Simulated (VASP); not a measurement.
# SiO2 (P4_32_12) in VASP: notebook

The runs below take SiO2 through relaxation of the atoms, with r2SCAN.

All numbers are computed with VASP 6.6.1; they aren't measurements. Logs are shortened: lines on timing, memory, paths and dates and some standing lists are left out, and cuts for length are marked.

## (1) The cell of the first run

Symmetry: P4_32_12, No. 96, tetragonal system. Conventional cell: a = 4.950 Å, b = 4.950 Å, c = 6.876 Å, α = 90.00°, β = 90.00°, γ = 90.00°. Within 2.1 Å of Si (site symmetry 2) lie 4 O at 1.60 Å. O (site symmetry 1) has 2 Si at 1.60 Å within 2.1 Å.

## (2) Relaxation of the atoms, r2SCAN

Input file POSCAR:

```
SiO2
1.0
    4.9496764100      0.0000000000      0.0000000000
    0.0000000000      4.9496764100      0.0000000000
    0.0000000000      0.0000000000      6.8759730900
Si O
4 8
Direct
    0.8020595700      0.8020595700      0.5000000000
    0.6979404300      0.3020595700      0.2500000000
    0.1979404300      0.1979404300      0.0000000000
    0.3020595700      0.6979404300      0.7500000000
    0.2616871100      0.3914946500      0.8189259800
    0.1085053500      0.7616871100      0.5689259800
    0.7383128900      0.6085053500      0.3189259800
    0.8914946500      0.2383128900      0.0689259800
    0.7616871100      0.1085053500      0.4310740200
    0.6085053500      0.7383128900      0.6810740200
    0.2383128900      0.8914946500      0.9310740200
    0.3914946500      0.2616871100      0.1810740200
```

Input file INCAR.step1:

```
ALGO = Normal ; EDIFF = 1E-4
ENCUT = 520 ; GGA = PE
ISMEAR = -1 ; KPAR = 4
LASPH = T ; LCHARG = F
LREAL = F ; LWAVE = T
NELM = 60 ; PREC = Accurate
SIGMA = 0.02
```

Input file INCAR.step2:

```
ALGO = Normal ; EDIFF = 1E-6
EDIFFG = -0.01 ; ENCUT = 520
IBRION = 2 ; ISIF = 2
ISMEAR = -1 ; ISTART = 1
KPAR = 4 ; LASPH = T
LCHARG = F ; LMIXTAU = T
LREAL = F ; LWAVE = F
METAGGA = R2SCAN ; NELM = 60
NSW = 50 ; PREC = Accurate
SIGMA = 0.02
```

Input file KPOINTS:

```
k-points
0
Gamma
  6 6 4
```

Potentials or basis: VASP PAW PBE potentials, release 64 (Si, O).

Command:

```sh
$ cat potpaw_PBE.64/Si/POTCAR potpaw_PBE.64/O/POTCAR > POTCAR
$ cp INCAR.step1 INCAR
$ mpirun -np 4 vasp_std > vasp.out
$ cp INCAR.step2 INCAR
$ mpirun -np 4 vasp_std > vasp.out
```

OUTCAR:

```text
EDIFF = 1E-6
   EDIFFG = -0.01
   ENCUT = 520
   IBRION = 2
   ISIF = 2
   ISMEAR = -1
   ISTART = 1
   LASPH = T
   LREAL = F
   METAGGA = R2SCAN
   NELM = 60
   NSW = 50
   PREC = Accurate

 ion  position               nearest neighbor table
   1  0.802  0.802  0.500-   6 1.60   9 1.60   7 1.60  10 1.60   2 3.06   4 3.06   2 3.06   4 3.06

   2  0.698  0.302  0.250-   7 1.60  12 1.60   9 1.60   8 1.60   1 3.06   3 3.06   1 3.06   3 3.06

   3  0.198  0.198  0.000-   8 1.60  11 1.60   5 1.60  12 1.60   2 3.06   4 3.06   4 3.06   2 3.06

   4  0.302  0.698  0.750-   5 1.60  10 1.60   6 1.60  11 1.60   1 3.06   3 3.06   3 3.06   1 3.06

   5  0.262  0.391  0.819-   4 1.60   3 1.60
   6  0.109  0.762  0.569-   1 1.60   4 1.60
   7  0.738  0.609  0.319-   2 1.60   1 1.60
   8  0.891  0.238  0.069-   3 1.60   2 1.60
   9  0.762  0.109  0.431-   1 1.60   2 1.60
  10  0.609  0.738  0.681-   4 1.60   1 1.60
  11  0.238  0.891  0.931-   3 1.60   4 1.60
  12  0.391  0.262  0.181-   2 1.60   3 1.60

  LATTYP: Found a simple tetragonal cell.
 ALAT       =     4.9496764100
 C/A-ratio  =     1.3891762856

  Lattice vectors:

 A1 = (   4.9496764100,   0.0000000000,   0.0000000000)
 A2 = (   0.0000000000,   4.9496764100,   0.0000000000)
 A3 = (   0.0000000000,   0.0000000000,   6.8759730900)

Analysis of symmetry for initial positions (statically):
=====================================================================
 Subroutine PRICEL returns:
 Original cell was already a primitive cell.

 Routine SETGRP: Setting up the symmetry group for a
 simple tetragonal supercell.

 Subroutine GETGRP returns: Found  8 space group operations
 (whereof  2 operations were pure point group operations)
 out of a pool of 16 trial point group operations.

The static configuration has the point symmetry C_2 .
 The point group associated with its full space group is D_4 .

Analysis of symmetry for dynamics (positions and initial velocities):
=====================================================================
 Subroutine PRICEL returns:
 Original cell was already a primitive cell.

 Routine SETGRP: Setting up the symmetry group for a
 simple tetragonal supercell.

 Subroutine GETGRP returns: Found  8 space group operations
 (whereof  2 operations were pure point group operations)
 out of a pool of 16 trial point group operations.

The dynamic configuration has the point symmetry C_2 .
 The point group associated with its full space group is D_4 .

 Subroutine INISYM returns: Found  8 space group operations
 (whereof  2 operations are pure point group operations),
 and found     1 'primitive' translations

----------------------------------------------------------------------------------------

                                     Primitive cell

  volume of cell :     168.4565

  direct lattice vectors                    reciprocal lattice vectors
     4.949676410  0.000000000  0.000000000     0.202033409  0.000000000  0.000000000
     0.000000000  4.949676410  0.000000000     0.000000000  0.202033409  0.000000000
     0.000000000  0.000000000  6.875973090     0.000000000  0.000000000  0.145433961

  length of vectors
     4.949676410  4.949676410  6.875973090     0.202033409  0.202033409  0.145433961

  position of ions in fractional coordinates (direct lattice)
     0.802059570  0.802059570  0.500000000
     0.697940430  0.302059570  0.250000000
     0.197940430  0.197940430  0.000000000
     0.302059570  0.697940430  0.750000000
     0.261687110  0.391494650  0.818925980
     0.108505350  0.761687110  0.568925980
     0.738312890  0.608505350  0.318925980
     0.891494650  0.238312890  0.068925980
     0.761687110  0.108505350  0.431074020
     0.608505350  0.738312890  0.681074020
     0.238312890  0.891494650  0.931074020
     0.391494650  0.261687110  0.181074020

  ion indices of the primitive-cell ions
   primitive index   ion index
                 1           1
                 2           2
                 3           3
                 4           4
                 5           5
                 6           6
                 7           7
                 8           8
                 9           9
                10          10
                11          11
                12          12

----------------------------------------------------------------------------------------

 KPOINTS: k-points

Automatic generation of k-mesh.
 Grid dimensions read from file:
 generate k-points for:    6    6    4

 Generating k-lattice:

  Cartesian coordinates                     Fractional coordinates (reciprocal lattice)
     0.033672235  0.000000000  0.000000000     0.166666667  0.000000000  0.000000000
     0.000000000  0.033672235  0.000000000     0.000000000  0.166666667  0.000000000
     0.000000000  0.000000000  0.036358490     0.000000000  0.000000000  0.250000000

  Length of vectors
     0.033672235  0.033672235  0.036358490

  Shift w.r.t. Gamma in fractional coordinates (k-lattice)
     0.000000000  0.000000000  0.000000000

 Subroutine IBZKPT returns following result:
 ===========================================

 Found     30 irreducible k-points:

 Following reciprocal coordinates:
            Coordinates               Weight
  0.000000  0.000000  0.000000      1.000000
  0.166667  0.000000  0.000000      4.000000
  0.333333  0.000000  0.000000      4.000000
  0.500000  0.000000  0.000000      2.000000
  0.166667  0.166667  0.000000      4.000000
  0.333333  0.166667  0.000000      8.000000
[... 16 lines left out ...]
  0.333333  0.000000  0.500000      4.000000
  0.500000  0.000000  0.500000      2.000000
 [... further k-points ...]
   k-points           NKPTS =     30   k-points in BZ     NKDIM =     30   number of bands    NBANDS=     39
   number of dos      NEDOS =    301   number of ions     NIONS =     12
   total plane-waves  NPLWV =  86400
   dimension x,y,z NGX =    40 NGY =   40 NGZ =   54
   dimension x,y,z NGXF=    80 NGYF=   80 NGZF=  108
   ions per type =               4   8
   NGX,Y,Z   is equivalent  to a cutoff of  13.43, 13.43, 13.06 a.u.
   NGXF,Y,Z  is equivalent  to a cutoff of  26.87, 26.87, 26.11 a.u.
 SYSTEM =  unknown system
   PREC   = accura    normal or accurate (medium, high low for compatibility)
   ISTART =      1    job   : 0-new  1-cont  2-samecut
   ICHARG =      0    charge: 1-file 2-atom 10-const
   ISPIN  =      1    spin polarized calculation?
   LNONCOLLINEAR =      F non collinear calculations
   LSORBIT =      F    spin-orbit coupling
   LASPH  =      T    aspherical Exc in radial PAW
   ENCUT  =  520.0 eV  38.22 Ry    6.18 a.u.   9.20  9.20 12.78*2*pi/ulx,y,z
   NELM   =     60;   NELMIN=  2; NELMDL=  0     # of ELM steps
   EDIFF  = 0.1E-05   stopping-criterion for ELM
   LREAL  =      F    real-space projection
   EDIFFG = -.1E-01   stopping-criterion for IOM
   NSW    =     50    number of steps for IOM
   IBRION =      2    ionic relax: 0-MD 1-quasi-New 2-CG
   NFREE  =      1    steps in history (QN), initial steepest desc. (CG)
   ISIF   =      2    stress and relaxation
   ISYM   =      2    0-nonsym 1-usesym 2-fastsym
   POTIM  = 0.5000    time-step for ionic-motion
   TEBEG  =    0.0;   TEEND  =   0.0 temperature during run
   PSTRESS=    0.0 pullay stress
   NELECT =      64.0000    total number of electrons
   NUPDOWN=      -1.0000    fix difference up-down
   EMIN   =  10.00;   EMAX   =-10.00  energy-range for DOS
   EFERMI =   0.00;   METHOD = LEGACY
   ISMEAR =    -1;   SIGMA  =   0.02  broadening in eV -4-tet -1-fermi 0-gaus
   EFERMI_NEDOS =   21; number of points for ismear=-14 and -15
   IALGO  =     38    algorithm
   IMIX   =      4    mixing-type and parameters
     AMIX     =   0.40;   BMIX     =  1.00
     AMIX_MAG =   1.60;   BMIX_MAG =  1.00
  volume/ion in A,a.u.               =      14.04        94.73
  Fermi-wavevector in a.u.,A,eV,Ry     =   1.185693  2.240635 19.127991  1.405868
  Thomas-Fermi vector in A             =   2.321881
   LORBIT       =      0    0 simple, 1 ext, 2 COOP (PROOUT), +10 PAW based schemes
   METAGGA = R2SCAN    functional components
   LHFCALC =     F    Hartree Fock is set to
   AEXX    =    0.0000 exact exchange contribution
   IVDW    =     0    specifies the selected vdW correction
   LEPSILON=     F    determine dielectric tensor
   LRPA    =     F    only Hartree local field effects (RPA)
 conjugate gradient relaxation of ions
 non-spin polarized calculation
  energy-cutoff  :      520.00
  volume of cell :      168.46
 maximum number of plane-waves:      4560
 NGX is ok and might be reduce to    40

--------------------------------------- Ionic step        1  -------------------------------------------

 number of electron      63.9999967 magnetization

 Free energy of the ion-electron system (eV)
  ---------------------------------------------------
  ext. energy  EPLUGINS =         0.00000000
  ---------------------------------------------------
  free energy    TOTEN  =      -119.11793910 eV

  energy without entropy =     -119.11793910  energy(sigma->0) =     -119.11793910

------------------------ aborting loop because EDIFF is reached ----------------------------------------

  FORCE on cell =-STRESS in cart. coord.  units (eV):
  Direction    XX          YY          ZZ          XY          YZ          ZX
  --------------------------------------------------------------------------------------
  -------------------------------------------------------------------------------------
  Total        4.0811897      4.0811897      4.0464896      0.0000000      0.0000000      0.0000000
  in kB       38.8158929     38.8158929     38.4858627      0.0000000      0.0000000      0.0000000
  external PRESSURE =      38.7058828 kB  Pullay stress =       0.0000000 kB
[... 119 lines left out ...]
  FREE ENERGIE OF THE ION-ELECTRON SYSTEM (eV)
  ---------------------------------------------------
  free  energy   TOTEN  =      -119.1452682719 eV

  energy  without entropy=     -119.1452682719  energy(sigma->0) =     -119.14526827

[... ionic steps 4 to 9 ...]

--------------------------------------- Ionic step       10  -------------------------------------------

 number of electron      64.0000002 magnetization

------------------------ aborting loop because EDIFF is reached ----------------------------------------
[... 87 lines left out ...]
--------------------------------------- Ionic step       12  -------------------------------------------

 number of electron      64.0000002 magnetization

 Free energy of the ion-electron system (eV)
  ---------------------------------------------------
  ext. energy  EPLUGINS =         0.00000000
  ---------------------------------------------------
  free energy    TOTEN  =      -119.15605486 eV

  energy without entropy =     -119.15605486  energy(sigma->0) =     -119.15605486

 E-fermi :   0.2121     XC(G=0):  -9.0009

 val. band max:       -0.1893537173   @ k =   0.0000   0.0000   0.0000
 cond. band min:       6.1968872847   @ k =   0.0000   0.0000   0.0000
 fundamental gap:      6.3862410019
 Fermi energy:         0.2120641854

 k-point     1 :       0.0000    0.0000    0.0000
  band No.  band energies     occupation
      1     -20.6428      2.00000
      2     -19.7352      2.00000
      3     -19.7352      2.00000
      4     -18.6049      2.00000
      5     -18.5431      2.00000
      6     -18.5373      2.00000
[... 997 lines left out ...]
     38       9.9968      0.00000
     39      10.9766      0.00000

 [... further k-points ...]
[... 5 lines left out ...]
  --------------------------------------------------------------------------------------
  -------------------------------------------------------------------------------------
  Total        0.4317008      0.4317008      0.2519382      0.0000000      0.0000000      0.0000000
  in kB        4.1058743      4.1058743      2.3961654      0.0000000      0.0000000      0.0000000
  external PRESSURE =       3.5359713 kB  Pullay stress =       0.0000000 kB
[... 27 lines left out ...]
  FREE ENERGIE OF THE ION-ELECTRON SYSTEM (eV)
  ---------------------------------------------------
  free  energy   TOTEN  =      -119.1560548615 eV

  energy  without entropy=     -119.1560548615  energy(sigma->0) =     -119.15605486

 reached required accuracy - stopping structural energy minimisation
```

Wall time 51 min (4 MPI ranks of AMD EPYC 7R43 (Zen 3), shared host); peak memory 0.37 GiB.

What came out:

```
Free energy                  : -119.1561 eV
Energy gained by relaxing    : 3.2 meV/atom
Ionic steps                  : 12
Pressure after relaxing      : 0.4 GPa
Largest force after relaxing : 0.004 eV/Å
Band gap on the k mesh       : 6.39 eV
```

Forces on the atoms (eV/Å):
```
Si  -0.002 -0.002  0.000
Si   0.002 -0.002  0.000
Si   0.002  0.002  0.000
Si  -0.002  0.002  0.000
O    0.003  0.002 -0.002
O   -0.002  0.003 -0.002
O   -0.003 -0.002 -0.002
O    0.002 -0.003 -0.002
O    0.003 -0.002  0.002
O   -0.002 -0.003  0.002
O   -0.003  0.002  0.002
O    0.002  0.003  0.002
```

Step by step:
| step | energy change (eV) | largest force (eV/Å) | pressure (GPa) |
| --- | --- | --- | --- |
| 1 | 0.0000 | 0.2285 | 3.87 |
| 2 | -0.0168 | 0.1651 | 2.87 |
| 3 | -0.0273 | 0.2096 | 1.20 |
| 4 | -0.0252 | 0.4452 | 0.49 |
| 5 | -0.0305 | 0.1852 | 0.88 |
| 6 | -0.0351 | 0.1123 | 0.70 |
| 7 | -0.0380 | 0.0168 | 0.42 |
| 8 | -0.0380 | 0.0163 | 0.39 |
| 9 | -0.0380 | 0.0246 | 0.37 |
| 10 | -0.0380 | 0.0202 | 0.38 |
| 11 | -0.0381 | 0.0134 | 0.37 |
| 12 | -0.0381 | 0.0038 | 0.35 |

Final structure:
```cif
data_structure
_symmetry_space_group_name_H-M 'P 1'
_symmetry_Int_Tables_number 1
_cell_length_a 4.9497
_cell_length_b 4.9497
_cell_length_c 6.8760
_cell_angle_alpha 90.000
_cell_angle_beta 90.000
_cell_angle_gamma 90.000
_cell_volume 168.46
loop_
_atom_site_label
_atom_site_type_symbol
_atom_site_fract_x
_atom_site_fract_y
_atom_site_fract_z
_atom_site_occupancy
Si1 Si 0.80589 0.80589 0.50000 1
Si2 Si 0.69411 0.30589 0.25000 1
Si3 Si 0.19411 0.19411 0.00000 1
Si4 Si 0.30589 0.69411 0.75000 1
O1 O 0.26300 0.38446 0.81595 1
O2 O 0.11554 0.76300 0.56595 1
O3 O 0.73700 0.61554 0.31595 1
O4 O 0.88446 0.23700 0.06595 1
O5 O 0.76300 0.11554 0.43405 1
O6 O 0.61554 0.73700 0.68405 1
O7 O 0.23700 0.88446 0.93405 1
O8 O 0.38446 0.26300 0.18405 1
```

Levels at points of the mesh, in eV from the valence-band top:
| k point | band 29 | band 30 | band 31 | band 32 | band 33 | band 34 | band 35 | band 36 |
| --- | --- | --- | --- | --- | --- | --- | --- | --- |
| (0.00, 0.00, 0.00) | -0.69 | -0.33 | -0.33 | 0.00 | 6.39 | 9.65 | 9.65 | 10.22 |
| (0.50, 0.00, 0.00) | -0.65 | -0.65 | -0.50 | -0.50 | 8.53 | 8.53 | 10.05 | 10.05 |
| (0.50, 0.50, 0.00) | -0.59 | -0.59 | -0.53 | -0.53 | 9.49 | 9.49 | 9.67 | 9.67 |
| (0.00, 0.00, 0.50) | -0.56 | -0.56 | -0.39 | -0.39 | 7.70 | 7.70 | 10.29 | 10.29 |
| (0.50, 0.00, 0.50) | -0.93 | -0.93 | -0.19 | -0.19 | 8.96 | 8.96 | 9.71 | 9.71 |
| (0.50, 0.50, 0.50) | -0.60 | -0.60 | -0.60 | -0.60 | 10.01 | 10.01 | 10.01 | 10.01 |

Caveat: the PAW data sets were made with another functional, which shifts forces and pressure a little. A k mesh can miss the band edges.

## (3) Relaxation of the atoms, r2SCAN

This run uses another cell than the first one, of 14.32 Å³/atom.

Edit POSCAR of step 2 so:

```diff
@@ -2,5 +2,5 @@
 1.0
-    4.9496764100      0.0000000000      0.0000000000
-    0.0000000000      4.9496764100      0.0000000000
-    0.0000000000      0.0000000000      6.8759730900
+    4.9831211800      0.0000000000      0.0000000000
+    0.0000000000      4.9831211800      0.0000000000
+    0.0000000000      0.0000000000      6.9224337800
 Si O
```

Input file INCAR.step1:

```
SYSTEM = SiO2
ALGO = Normal ; EDIFF = 1E-4
ENCUT = 520 ; GGA = PE
ISMEAR = -1 ; KPAR = 4
LASPH = .True. ; LCHARG = .False.
LREAL = .False. ; LWAVE = .True.
NELM = 60 ; PREC = Accurate
SIGMA = 0.02
```

Input file INCAR.step2:

```
SYSTEM = SiO2
ALGO = Normal ; EDIFF = 1E-7
EDIFFG = -0.01 ; ENCUT = 520
IBRION = 2 ; ISIF = 2
ISMEAR = -1 ; ISTART = 1
KPAR = 4 ; LASPH = .True.
LCHARG = .False. ; LMIXTAU = .True.
LREAL = .False. ; LWAVE = .False.
METAGGA = R2SCAN ; NELM = 60
NSW = 50 ; PREC = Accurate
SIGMA = 0.02
```

Input file KPOINTS:

```
k-points
0
Gamma
  6 6 4
  0 0 0
```

Potentials or basis: VASP PAW PBE potentials, release 64 (Si, O).

Command:

```sh
$ cat potpaw_PBE.64/Si/POTCAR potpaw_PBE.64/O/POTCAR > POTCAR
$ cp INCAR.step1 INCAR
$ mpirun -np 4 vasp_std > vasp.out
$ cp INCAR.step2 INCAR
$ mpirun -np 4 vasp_std > vasp.out
```

Wall time 12 min (4 MPI ranks of AMD EPYC 7R43 (Zen 3), shared host); peak memory 0.36 GiB.

Results (log left out):

- Free energy: -119.1653 eV
- Energy gained by relaxing: 0.0 meV/atom
- Ionic steps: 6
- Pressure after relaxing: 0.2 GPa
- Largest force after relaxing: 0.006 eV/Å
- Band gap on the k mesh: 6.34 eV

Forces on the atoms (eV/Å):
```
Si   0.002  0.002  0.000
Si  -0.002  0.002  0.000
Si  -0.002 -0.002  0.000
Si   0.002 -0.002  0.000
O    0.002 -0.004 -0.005
O    0.004  0.002 -0.005
O   -0.002  0.004 -0.005
O   -0.004 -0.002 -0.005
O    0.002  0.004  0.005
O    0.004 -0.002  0.005
O   -0.002 -0.004  0.005
O   -0.004  0.002  0.005
```

Step by step:
```tsv
step	energy change (eV)	largest force (eV/Å)	pressure (GPa)
1	0.0000	0.0295	0.13
2	0.0000	0.0338	0.15
3	-0.0001	0.0221	0.14
4	-0.0001	0.0122	0.15
5	-0.0001	0.0117	0.16
6	-0.0001	0.0062	0.16
```

Final structure:
```
Si O
1.0
     4.98312    0.00000    0.00000
     0.00000    4.98312    0.00000
     0.00000    0.00000    6.92243
Si O
4 8
Cartesian
  3.9983 3.9983 3.4612
  3.4764 1.5067 1.7306
  0.9848 0.9848 0.0000
  1.5067 3.4764 5.1918
  1.3038 1.9503 5.6698
  0.5413 3.7954 3.9392
  3.6793 3.0329 2.2086
  4.4418 1.1877 0.4780
  3.7954 0.5413 2.9832
  3.0329 3.6793 4.7138
  1.1877 4.4418 6.4444
  1.9503 1.3038 1.2526
```

Levels at points of the mesh, in eV from the valence-band top:
| k point | band 30 | band 31 | band 32 | band 33 | band 34 | band 35 |
| --- | --- | --- | --- | --- | --- | --- |
| (0.00, 0.00, 0.00) | -0.30 | -0.30 | 0.00 | 6.34 | 9.62 | 9.62 |
| (0.50, 0.00, 0.00) | -0.65 | -0.49 | -0.49 | 8.46 | 8.46 | 10.03 |
| (0.50, 0.50, 0.00) | -0.60 | -0.54 | -0.54 | 9.44 | 9.44 | 9.63 |
| (0.00, 0.00, 0.50) | -0.54 | -0.40 | -0.40 | 7.63 | 7.63 | 10.32 |
| (0.50, 0.00, 0.50) | -0.94 | -0.18 | -0.18 | 8.90 | 8.90 | 9.60 |
| (0.50, 0.50, 0.50) | -0.62 | -0.62 | -0.62 | 9.97 | 9.97 | 9.97 |

Caveat: the PAW data sets were made with another functional, which shifts forces and pressure a little. A k mesh can miss the band edges.
